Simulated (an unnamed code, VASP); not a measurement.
# MgSe in VASP and in the unnamed code

File INCAR:

```
SYSTEM = MgSe
PREC = Accurate
ENCUT = 600
EDIFF = 1E-6
ISMEAR = 0
SIGMA = 0.02
LREAL = .FALSE.
LASPH = .TRUE.
NELM = 120
ALGO = Normal
ISIF = 2
LWAVE = .FALSE.
LCHARG = .TRUE.
GGA = PS
LELF = .TRUE.
LVHAR = .TRUE.
NBANDS = 11
GGA_COMPAT = .FALSE.
```

The input KPOINTS:

```
Automatic mesh
0
G
  8 8 8
  0 0 0
```

File POSCAR:

```
MgSe
1.0
    0.0000000000      2.9684207851      2.9684207851
    2.9684207851      0.0000000000      2.9684207851
    2.9684207851      2.9684207851      0.0000000000
Mg Se
1 1
Direct
    0.0000000000      0.0000000000      0.0000000000
    0.2500000000      0.2500000000      0.2500000000
```

Input for the unnamed code:

```yaml
crystal:
  lattice:
    - [0.0, 2.9684207851, 2.9684207851]
    - [2.9684207851, 0.0, 2.9684207851]
    - [2.9684207851, 2.9684207851, 0.0]
  atoms:
    - { symbol: Mg, position: [0.0, 0.0, 0.0] }
    - { symbol: Se, position: [0.25, 0.25, 0.25] }
basis:
  ecutwfc: 600.0
kpoints:
  mp_grid: { grid: [8, 8, 8] }
  band_path:
    path:
      - [[0.0, 0.0, 0.0], [-0.5, -0.5, 0.0], [-0.375, -0.375, 0.25]]
      - [[-0.375, 0.0, 0.375], [0.0, 0.0, 0.0], [0.0, 0.0, 0.5], [-0.5, -0.25, 0.25], [-0.5, -0.5, 0.0]]
    npoints: 10
hamiltonian:
  xc: pbesol
  pseudopotentials: { kind: paw, paw: { folder: soft_1 } }
scf:
  occupations: { method: gaussian, width: 0.02 }
  n_extra_bands: 7
output:
  forces: true
  stress: true
  eigenvalues: true
```

Alike in both runs: task single point; functional PBEsol; k mesh 8 × 8 × 8; occupations gaussian, width 0.02 eV; no spin polarisation.

|  | VASP | unnamed code |
| --- | --- | --- |
| version | VASP 6.6.1 | unnamed code |
| potentials or method | VASP PAW PBE potentials, release 64 (Mg, Se) | scalar-relativistic, plane waves, PAW |
| plane-wave cutoff (eV) | 600 | 600 |
| valence electrons in the cell | 8 | 26 |

```csv
,VASP,unnamed code,unnamed code less VASP
gap on the k mesh at the Fermi level (eV),2.52,2.52,-0.003
least direct gap on the mesh (eV),2.52,2.52,-0.003
pressure (GPa),0.0,0.0,0.00
```

VASP's potentials were made for PBE, not for PBEsol, and the unnamed code warns of the same on its side. VASP's potentials hold 8 valence electrons a cell and the unnamed code's 26, so a difference there can come from the potentials and not from the codes.

Run times:

- unnamed code: 1.7 s of wall time on 4 threads of an Intel Xeon 6975P-C (Granite Rapids), started by `dft run input.yaml --threads 4 --pin off --max-ram 10240MiB --backend cpu --events-out ev --progress --plain --runs-dir out`.

Each time is that of a single run on a shared host, so it is rough. A time includes anything else that the run computed. The unnamed code was a development build.
